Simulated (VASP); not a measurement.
# Ga16As16H (a cell with a defect) in VASP: a series of runs

Runs on Ga16As16H (a cell with a defect). Level: LDA. Tasks: single point.

All numbers are computed with VASP 6.6.1; they aren't measurements. Logs are shortened: lines on timing, memory, paths and dates and some standing lists are left out, and cuts for length are marked.

**1. The cell of the first run**

The cell holds a defect, 33 atoms: a = 9.812 Å, b = 9.812 Å, c = 9.812 Å, α = 109.47°, β = 109.47°, γ = 109.47°.

**2. Single point, LDA, collinear spin**

The input, INCAR:

```
SYSTEM = Ga16As16H
ALGO = Normal
EDIFF = 1E-6
ENCUT = 400
GGA = CA
GGA_COMPAT = .FALSE.
ISIF = 2
ISMEAR = -1
ISPIN = 2
LASPH = .TRUE.
LCHARG = .TRUE.
LELF = .TRUE.
LORBIT = 11
LREAL = Auto
LVHAR = .TRUE.
LWAVE = .FALSE.
MAGMOM = 0 0.06 0 0.01 0 0 0.01 0.01 0.01 0 0.01 0.01 0.01 0 0 0.01 0.01 0.01 0.01 0.01 0.01 0 0.03 0.01 0 0 0.01 0.01 0.01 0.01 0 0.01 0.22
NBANDS = 170
NELM = 200
NUPDOWN = 1.0
PREC = Accurate
SIGMA = 0.01
```

The input, KPOINTS:

```
Automatic mesh
0
Gamma
  1 1 1
  0.25 0.25 0.25
```

The input, POSCAR:

```
Ga16As16H
1.0
   -5.6649742000      5.6649742000     -5.6649742000
    5.6649742000      5.6649742000      5.6649742000
    5.6649742000     -5.6649742000     -5.6649742000
Ga As H
16 16 1
Direct
    0.0004068900     -0.0007065900     -0.0057544200
   -0.0032522200      0.2463913000      0.7418619100
    0.0003254900      0.5008863100      0.4964932900
    0.0034638100      0.7528070900      0.2466076800
    0.2491149600     -0.0006915900      0.7454855800
    0.2509309500      0.2505178300      0.4957923000
    0.2505341400      0.5003533200      0.2521505800
    0.2539460300      0.7525108400     -0.0009830600
    0.5006973600      0.0011229900      0.4968654500
    0.5014204700      0.2514795500      0.2465711400
    0.5071505600      0.5004562400     -0.0040451900
    0.5014778400      0.7527473100      0.7484212500
    0.7517378200      0.0011613700      0.2457511500
    0.7505994300      0.2504688100     -0.0040033500
    0.7513240800      0.5008817300      0.7454408200
    0.7462683900      0.7474742200      0.4913668000
   -0.0020643100     -0.0023184600      0.7430535000
    0.0009544400      0.2508508100      0.4955590600
   -0.0011166200      0.5013003800      0.2464958400
    0.0021766600      0.7500987800     -0.0040926600
    0.2512480900      0.0011015600      0.4966584400
    0.2504808200      0.2488861500      0.2450427200
    0.2543088600      0.5002690700     -0.0004869500
    0.2508410700      0.7501412900      0.7472590600
    0.5028430300      0.0022116600      0.2479645800
    0.4998947000      0.2488715000     -0.0043614100
    0.5013865700      0.5013547000      0.7441481800
    0.5006035300      0.7518920000      0.4987738600
    0.7515274400      0.0010593700     -0.0037296100
    0.7504657000      0.2508749700      0.7460788200
    0.7503437000      0.5007427100      0.4954641900
    0.7539022700      0.7520532400      0.2458200700
    0.4513704400      0.5762277400      0.1956921600
```

Potentials or basis: VASP PAW LDA potentials, release 64 (Ga_d, As, H).

The run is started by

```bash
$ cat potpaw_LDA.64/Ga_d/POTCAR potpaw_LDA.64/As/POTCAR potpaw_LDA.64/H/POTCAR > POTCAR
$ mpirun -np 1 vasp_std > vasp.out
```

OUTCAR:

```text
SYSTEM = Ga16As16H
   EDIFF = 1E-6
   ENCUT = 400
   GGA = CA
   ISIF = 2
   ISMEAR = -1
   ISPIN = 2
   LASPH = .TRUE.
   LORBIT = 11
   LREAL = Auto
   NELM = 200
   NUPDOWN = 1.0
   PREC = Accurate

 ion  position               nearest neighbor table
   1  0.000  0.999  0.994-  17 2.45  29 2.45  22 2.45  20 2.46
   2  0.997  0.246  0.742-  30 2.45  18 2.45  17 2.45  23 2.52
   3  0.000  0.501  0.496-  31 2.45  19 2.45  18 2.45  24 2.45
   4  0.003  0.753  0.247-  21 2.44  32 2.44  20 2.45  19 2.45
   5  0.249  0.999  0.745-  17 2.45  21 2.45  26 2.45  24 2.46
   6  0.251  0.251  0.496-  21 2.45  27 2.45  18 2.45  22 2.45
[... 14 lines left out ...]
  21  0.251  0.001  0.497-   4 2.44   9 2.45   6 2.45   5 2.45
  22  0.250  0.249  0.245-   7 2.44  10 2.45   6 2.45   1 2.45
  23  0.254  0.500  1.000-  33 1.90   8 2.48   7 2.49  11 2.49   2 2.52
  24  0.251  0.750  0.747-  12 2.45   8 2.45   3 2.45   5 2.46
  25  0.503  0.002  0.248-   8 2.44   9 2.45  13 2.45  10 2.46
  26  0.500  0.249  0.996-  11 2.44  10 2.45  14 2.45   5 2.45
  27  0.501  0.501  0.744-  15 2.45   6 2.45  12 2.45  11 2.46
  28  0.501  0.752  0.499-  12 2.44   7 2.45  16 2.45   9 2.45
  29  0.752  0.001  0.996-  12 2.44  13 2.45  14 2.45   1 2.45
  30  0.750  0.251  0.746-   2 2.45   9 2.45  15 2.45  14 2.45
  31  0.750  0.501  0.495-  10 2.44  16 2.45   3 2.45  15 2.45
  32  0.754  0.752  0.246-   4 2.44  11 2.45  16 2.45  13 2.45
  33  0.451  0.576  0.196-  23 1.90

  LATTYP: Found a body centered cubic cell.
 ALAT       =    11.3299484000

  Lattice vectors:

 A1 = (  -5.6649742000,   5.6649742000,  -5.6649742000)
 A2 = (   5.6649742000,   5.6649742000,   5.6649742000)
 A3 = (   5.6649742000,  -5.6649742000,  -5.6649742000)

Analysis of symmetry for initial positions (statically):
=====================================================================
 Subroutine PRICEL returns:
 Original cell was already a primitive cell.

 Routine SETGRP: Setting up the symmetry group for a
 body centered cubic supercell.

 Subroutine GETGRP returns: Found  1 space group operations
 (whereof  1 operations were pure point group operations)
 out of a pool of 48 trial point group operations.

The static configuration has the point symmetry C_1 .

Analysis of symmetry for dynamics (positions and initial velocities):
=====================================================================
 Subroutine PRICEL returns:
 Original cell was already a primitive cell.

 Routine SETGRP: Setting up the symmetry group for a
 body centered cubic supercell.

 Subroutine GETGRP returns: Found  1 space group operations
 (whereof  1 operations were pure point group operations)
 out of a pool of 48 trial point group operations.

The dynamic configuration has the point symmetry C_1 .

Analysis of structural, dynamic, and magnetic symmetry:
=====================================================================
 Subroutine PRICEL returns:
 Original cell was already a primitive cell.

 Routine SETGRP: Setting up the symmetry group for a
 body centered cubic supercell.

 Subroutine GETGRP returns: Found  1 space group operations
 (whereof  1 operations were pure point group operations)
 out of a pool of 48 trial point group operations.

The overall configuration has the point symmetry C_1 .

 Subroutine INISYM returns: Found  1 space group operations
 (whereof  1 operations are pure point group operations),
 and found     1 'primitive' translations

----------------------------------------------------------------------------------------

                                     Primitive cell

  volume of cell :     727.1999

  direct lattice vectors                    reciprocal lattice vectors
    -5.664974200  5.664974200 -5.664974200     0.000000000  0.088261655 -0.088261655
     5.664974200  5.664974200  5.664974200     0.088261655  0.088261655  0.000000000
     5.664974200 -5.664974200 -5.664974200     0.088261655  0.000000000 -0.088261655

  length of vectors
     9.812023138  9.812023138  9.812023138     0.124820830  0.124820830  0.124820830

  position of ions in fractional coordinates (direct lattice)
     0.000406890  0.999293410  0.994245580
     0.996747780  0.246391300  0.741861910
     0.000325490  0.500886310  0.496493290
     0.003463810  0.752807090  0.246607680
     0.249114960  0.999308410  0.745485580
     0.250930950  0.250517830  0.495792300
[... 25 lines left out ...]
     0.753902270  0.752053240  0.245820070
     0.451370440  0.576227740  0.195692160

  ion indices of the primitive-cell ions
   primitive index   ion index
                 1           1
                 2           2
                 3           3
                 4           4
                 5           5
                 6           6
[... 25 lines left out ...]
                32          32
                33          33

----------------------------------------------------------------------------------------

 KPOINTS: Automatic mesh

Automatic generation of k-mesh.
 Grid dimensions read from file:
 generate k-points for:    1    1    1

 Generating k-lattice:

  Cartesian coordinates                     Fractional coordinates (reciprocal lattice)
     0.000000000  0.088261655 -0.088261655     1.000000000  0.000000000  0.000000000
     0.088261655  0.088261655  0.000000000     0.000000000  1.000000000  0.000000000
     0.088261655  0.000000000 -0.088261655     0.000000000  0.000000000  1.000000000

  Length of vectors
     0.124820830  0.124820830  0.124820830

  Shift w.r.t. Gamma in fractional coordinates (k-lattice)
     0.250000000  0.250000000  0.250000000

 Subroutine IBZKPT returns following result:
 ===========================================

 Found      1 irreducible k-points:

 Following reciprocal coordinates:
            Coordinates               Weight
  0.250000  0.250000  0.250000      2.000000
   k-points           NKPTS =      1   k-points in BZ     NKDIM =      1   number of bands    NBANDS=    170
   number of dos      NEDOS =    301   number of ions     NIONS =     33
   total plane-waves  NPLWV = 262144
   dimension x,y,z NGX =    64 NGY =   64 NGZ =   64
   dimension x,y,z NGXF=   128 NGYF=  128 NGZF=  128
   ions per type =              16  16   1
   NGX,Y,Z   is equivalent  to a cutoff of  10.84, 10.84, 10.84 a.u.
   NGXF,Y,Z  is equivalent  to a cutoff of  21.69, 21.69, 21.69 a.u.
 SYSTEM =  Ga16As16H
   PREC   = accura    normal or accurate (medium, high low for compatibility)
   ISTART =      0    job   : 0-new  1-cont  2-samecut
   ICHARG =      2    charge: 1-file 2-atom 10-const
   ISPIN  =      2    spin polarized calculation?
   LNONCOLLINEAR =      F non collinear calculations
   LSORBIT =      F    spin-orbit coupling
   LASPH  =      T    aspherical Exc in radial PAW
   ENCUT  =  400.0 eV  29.40 Ry    5.42 a.u.  16.00 16.00 16.00*2*pi/ulx,y,z
   NELM   =    200;   NELMIN=  2; NELMDL= -5     # of ELM steps
   EDIFF  = 0.1E-05   stopping-criterion for ELM
   LREAL  =      T    real-space projection
   EDIFFG = 0.1E-04   stopping-criterion for IOM
   NSW    =      0    number of steps for IOM
   IBRION =     -1    ionic relax: 0-MD 1-quasi-New 2-CG
   NFREE  =      0    steps in history (QN), initial steepest desc. (CG)
   ISIF   =      2    stress and relaxation
   ISYM   =      2    0-nonsym 1-usesym 2-fastsym
   POTIM  = 0.5000    time-step for ionic-motion
   TEBEG  =    0.0;   TEEND  =   0.0 temperature during run
   PSTRESS=    0.0 pullay stress
   NELECT =     289.0000    total number of electrons
   NUPDOWN=       1.0000    fix difference up-down
   EMIN   =  10.00;   EMAX   =-10.00  energy-range for DOS
   EFERMI =   0.00;   METHOD = LEGACY
   ISMEAR =    -1;   SIGMA  =   0.01  broadening in eV -4-tet -1-fermi 0-gaus
   EFERMI_NEDOS =   21; number of points for ismear=-14 and -15
   IALGO  =     38    algorithm
   IMIX   =      4    mixing-type and parameters
     AMIX     =   0.40;   BMIX     =  1.00
     AMIX_MAG =   1.60;   BMIX_MAG =  1.00
  volume/ion in A,a.u.               =      22.04       148.71
  Fermi-wavevector in a.u.,A,eV,Ry     =   1.203620  2.274513 19.710786  1.448702
  Thomas-Fermi vector in A             =   2.339369
   LORBIT       =     11    0 simple, 1 ext, 2 COOP (PROOUT), +10 PAW based schemes
   GGA     = CA    functional components
   LHFCALC =     F    Hartree Fock is set to
   AEXX    =    0.0000 exact exchange contribution
   IVDW    =     0    specifies the selected vdW correction
   LEPSILON=     F    determine dielectric tensor
   LRPA    =     F    only Hartree local field effects (RPA)
 spin polarized calculation
  energy-cutoff  :      400.00
  volume of cell :      727.20
 maximum number of plane-waves:     13172
 NGX is ok and might be reduce to    64
   NGX = 31   NGY = 31   NGZ = 31

 number of electron     288.9999992 magnetization       1.0000051

 Free energy of the ion-electron system (eV)
  ---------------------------------------------------
  ext. energy  EPLUGINS =         0.00000000
  ---------------------------------------------------
  free energy    TOTEN  =      -153.04950435 eV

  energy without entropy =     -153.04950435  energy(sigma->0) =     -153.04950435

 E-fermi :   3.4529     XC(G=0):  -9.8999

 val. band max:        4.0945794828   @ k =   0.2500   0.2500   0.2500
 cond. band min:       4.3925268429   @ k =   0.2500   0.2500   0.2500
 fundamental gap:      0.2979473601
 Fermi energy:         4.3899750086

 spin component 1

 k-point     1 :       0.2500    0.2500    0.2500
  band No.  band energies     occupation
      1     -11.2810      1.00000
      2     -11.2560      1.00000
      3     -11.2537      1.00000
      4     -11.2435      1.00000
      5     -11.2428      1.00000
      6     -11.2388      1.00000
[... 148 lines left out ...]
    155       5.8573      0.00000
    156       5.8641      0.00000
 Fermi energy:         3.4528659737

 spin component 2

 k-point     1 :       0.2500    0.2500    0.2500
  band No.  band energies     occupation
      1     -11.2696      1.00000
      2     -11.2526      1.00000
      3     -11.2480      1.00000
      4     -11.2392      1.00000
      5     -11.2382      1.00000
      6     -11.2360      1.00000
[... 148 lines left out ...]
    155       5.8769      0.00000
    156       5.8807      0.00000
 [bands above 156 left out]

------------------------ aborting loop because EDIFF is reached ----------------------------------------

  FORCE on cell =-STRESS in cart. coord.  units (eV):
  Direction    XX          YY          ZZ          XY          YZ          ZX
  --------------------------------------------------------------------------------------
  -------------------------------------------------------------------------------------
  Total       -6.3192322     -6.2841430     -7.3443274     -0.5895139     -0.6760036     -0.6368341
  in kB      -13.9226240    -13.8453150    -16.1811287     -1.2988257     -1.4893808     -1.4030821
  external PRESSURE =     -14.6496892 kB  Pullay stress =       0.0000000 kB

 VOLUME and BASIS-vectors are now :
 -----------------------------------------------------------------------------
  energy-cutoff  :      400.00
  volume of cell :      727.20
      direct lattice vectors                 reciprocal lattice vectors
    -5.664974200  5.664974200 -5.664974200     0.000000000  0.088261655 -0.088261655
     5.664974200  5.664974200  5.664974200     0.088261655  0.088261655  0.000000000
     5.664974200 -5.664974200 -5.664974200     0.088261655  0.000000000 -0.088261655

 POSITION                                       TOTAL-FORCE (eV/Angst)
 -----------------------------------------------------------------------------------
     11.29104      0.03090      0.02629         0.001558     -0.002135      0.001576
     -0.04812      2.83972     -8.45338        -0.024503     -0.027900      0.014533
      5.64829      0.02673      0.02304        -0.002161     -0.004915      0.002209
      5.64204      2.88723      2.84798         0.002234      0.001928     -0.007775
      8.47298      2.84913      0.02667         0.000419     -0.001283     -0.000256
      2.80631      0.03204     -2.81099        -0.000696     -0.002392     -0.002727
[... 25 lines left out ...]
      1.38209      7.13863     -1.40304         0.004374     -0.044360      0.018096
      1.81590      4.71273     -0.40128         0.002427     -0.001266      0.054867
 -----------------------------------------------------------------------------------
    total drift:                               -0.047647      0.059698      0.041489

  FREE ENERGIE OF THE ION-ELECTRON SYSTEM (eV)
  ---------------------------------------------------
  free  energy   TOTEN  =      -153.0495043543 eV

  energy  without entropy=     -153.0495043543  energy(sigma->0) =     -153.04950435

 total charge

# of ion       s       p       d       tot
------------------------------------------
    1        0.879   0.808   9.994  11.681
    2        0.901   0.791   9.990  11.682
    3        0.880   0.811   9.995  11.685
    4        0.880   0.820   9.995  11.696
    5        0.879   0.808   9.994  11.681
    6        0.878   0.810   9.994  11.683
[... 25 lines left out ...]
   32        1.212   1.606   0.032   2.850
   33        0.441   0.013   0.000   0.454
--------------------------------------------------
tot         33.896  38.684 160.421 233.001

 magnetization (x)

# of ion       s       p       d       tot
------------------------------------------
    1        0.002   0.002   0.000   0.004
    2        0.027   0.043   0.002   0.072
    3        0.002   0.001   0.000   0.004
    4        0.004   0.007   0.001   0.012
    5        0.002   0.002   0.000   0.004
    6        0.000   0.000   0.001   0.001
[... 25 lines left out ...]
   32        0.007   0.003   0.002   0.012
   33        0.122   0.001   0.000   0.123
--------------------------------------------------
tot          0.285   0.186   0.047   0.518
```

Wall time 8.4 min (1 thread of Intel Xeon 8259CL, shared host); peak memory 0.53 GiB.

Results:

- Free energy: -153.0495 eV
- Pressure: -1.5 GPa
- Largest force: 0.093 eV/Å
- Net moment: 1.00 μB per cell
- Site moments: Ga +0.00, +0.07, +0.01, +0.02 (each value once); As +0.01, +0.00, +0.06 (each value once); H +0.12 μB
- Valence electrons inside the program's atomic spheres: Ga 11.68, 11.69, 11.70 (each value once); As 2.85, 2.83 (each value once); H 0.45

Forces on the atoms (eV/Å):
```
Ga   0.002 -0.002  0.002
Ga  -0.025 -0.028  0.015
Ga  -0.002 -0.005  0.002
Ga   0.002  0.002 -0.008
Ga   0.000 -0.001  0.000
Ga  -0.001 -0.002 -0.003
Ga  -0.009  0.017 -0.034
Ga   0.019  0.017  0.007
Ga   0.007 -0.001  0.003
Ga   0.005  0.002 -0.003
Ga   0.020 -0.012 -0.033
Ga   0.005 -0.001 -0.007
Ga   0.003  0.002  0.003
Ga   0.000 -0.003 -0.003
Ga  -0.002 -0.004  0.003
Ga  -0.005 -0.007 -0.005
As  -0.005  0.005  0.013
As   0.005 -0.009  0.001
As   0.008  0.001 -0.002
As   0.008 -0.004  0.001
As  -0.013 -0.001  0.014
As   0.002  0.012 -0.002
As   0.033  0.039 -0.077
As  -0.004  0.009 -0.005
As  -0.001  0.000  0.001
As   0.006  0.005  0.000
As   0.001  0.007 -0.001
As  -0.042  0.009  0.017
As  -0.008 -0.009  0.016
As  -0.014  0.008  0.004
As  -0.002 -0.003  0.011
As   0.004 -0.044  0.018
H    0.002 -0.001  0.055
```

Stress tensor (GPa, compression positive):
```
-1.39 -0.13 -0.14
-0.13 -1.38 -0.15
-0.14 -0.15 -1.62
```

Caveat: the k points lie up to 0.78 Å⁻¹ apart; the total moment is fixed, so each spin has its own Fermi level and the state may be an excited one.

(Part 1 of 3 ends here.)
